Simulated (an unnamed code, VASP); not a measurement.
## CsBe: VASP beside the unnamed code

```
CELL_PARAMETERS angstrom
3.48576 0.00000 0.00000
0.00000 3.48576 0.00000
0.00000 0.00000 4.56883
ATOMIC_POSITIONS crystal
Cs 0.50000 0.50000 0.50000
Be 0.00000 0.00000 0.00000
```

Alike in both runs: task relaxation of cell and atoms; functional PBE; k mesh 6 × 6 × 4; occupations gaussian, width 0.1 eV; no spin polarisation.

```csv
,VASP,unnamed code
version,VASP 6.6.1,unnamed code
potentials or method,"VASP PAW PBE potentials, release 64 (Cs_sv, Be), cutoff 600 eV","scalar-relativistic, plane waves, PAW"
valence electrons in the cell,11,11
```

VASP gave:

| Quantity | Value |
| --- | --- |
| gap on the k mesh at the Fermi level, each at its own relaxed structure (eV) | none |
| relaxed volume (Å³/atom) | 41.90 |
| relaxed cell length with the largest relative difference (Å) | 4.025 |

**Question.** What did the unnamed code give for the same quantities?

**Answer.** gap on the k mesh at the Fermi level, each at its own relaxed structure (eV): none; relaxed volume (Å³/atom): 42.21; relaxed cell length with the largest relative difference (Å): 4.219.

A gap of «none» marks a metal or a gap that the smearing closes.

Spin-orbit coupling is off throughout. Noted on VASP's run: the volume moved by over 15 %.

How long it took:

- unnamed code: 8.8 s of wall time on 1 thread of an Arm Neoverse V2, started by `dft run input.yaml --threads 1 --pin off --max-ram 2560MiB --backend cpu --events-out ev --progress --plain --runs-dir out`.

Each run was timed once on a host shared with other jobs, which can slow it. The unnamed code's time covers its whole relaxation, of 8 steps. The unnamed code was a development build.
